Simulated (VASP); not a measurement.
Input of a VASP 6.6.1 run:

Contents of INCAR:

```
SYSTEM = PbF2
  PREC = Accurate
  ENCUT = 600
  EDIFF = 1E-6
  ISMEAR = 1
  SIGMA = 0.025
  LREAL = .FALSE.
  LASPH = .TRUE.
  NELM = 120
  ALGO = Normal
  ISIF = 2
  LWAVE = .FALSE.
  LCHARG = .TRUE.
  GGA = PE
  LELF = .TRUE.
  LVHAR = .TRUE.
  NBANDS = 21
  GGA_COMPAT = .FALSE.
```

File KPOINTS:

```
regular mesh
0
G
  8 8 8
  0 0 0
```

Contents of POSCAR:

```
PbF2
1.0
    0.0000000000      2.9698479669      2.9698479669
    2.9698479669      0.0000000000      2.9698479669
    2.9698479669      2.9698479669      0.0000000000
Pb F
1 2
Direct
    0.0000000000      0.0000000000      0.0000000000
    0.2500000000      0.2500000000      0.2500000000
    0.7500000000      0.7500000000      0.7500000000
```

Potentials or basis: VASP PAW PBE potentials, release 64 (Pb_d, F).

Run with:

```bash
$ cat potpaw_PBE.64/Pb_d/POTCAR potpaw_PBE.64/F/POTCAR > POTCAR
$ mpirun -np 1 vasp_std > vasp.out
```

(1) Predict the band gap on the k mesh.

(2) Predict the pressure.

Results:

(1) 4.42 eV (least direct gap 4.56 eV).

(2) 1.9 GPa.

Caveat: spin-orbit coupling is left out, which moves the levels of the heavy elements.

Time and hardware: the PBE single point behind this (3 atoms in its input) took 36 s of wall time on one MPI rank of Intel Xeon (Emerald Rapids). The host was shared with other jobs, which can slow a run.
